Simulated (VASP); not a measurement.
Input of a VASP 6.6.1 run:

Contents of INCAR:

```
PREC = Accurate
ENCUT = 600
EDIFF = 1E-6
ISMEAR = 0
SIGMA = 0.2
LREAL = False
LASPH = True
NELM = 120
ALGO = Normal
ISIF = 2
LWAVE = False
LCHARG = False
GGA = PE
NBANDS = 30
GGA_COMPAT = False
```

Contents of KPOINTS:

```
Automatic mesh
0
Gamma
  4 4 4
```

The input POSCAR:

```
BeZn3Te
1.0
    6.8952494193      0.0000000000      0.0000000000
   -3.4476247097      5.9714611626      0.0000000000
    0.0000000000      0.0000000000      3.0426550969
Be Zn Te
1 3 1
Direct
    0.3333333333      0.6666666667      0.0000000000
    0.7846117027      0.2153882973      0.0000000000
    0.7846117027      0.5692234054      0.0000000000
    0.4307765946      0.2153882973      0.0000000000
    0.0000000000      0.0000000000      0.0000000000
```

Potentials or basis: VASP PAW PBE potentials, release 64 (Be, Zn, Te).

Launch:

```sh
$ cat potpaw_PBE.64/Be/POTCAR potpaw_PBE.64/Zn/POTCAR potpaw_PBE.64/Te/POTCAR > POTCAR
$ mpirun -np 1 vasp_std > vasp.out
```

Estimate the largest force.

0.016 eV/Å.

Estimate the pressure.

0.2 GPa.

Predict the band gap on the k mesh.

zero (bands 22 and 23 overlap by 1.76 eV).

Stress tensor (GPa, compression positive):
```
 0.32  0.00  0.00
 0.00  0.32  0.00
 0.00  0.00 -0.06
```

Caveat: the k points lie up to 0.52 Å⁻¹ apart, too coarse for converged energies and pressures of a metal; spin-orbit coupling is left out, which moves the levels of the heavy elements.

Cost: the PBE single point behind this (5 atoms in its input) needed 1.8 min (wall time) on one MPI rank of Intel Xeon 8481C. The host was shared with other jobs, which can slow a run.
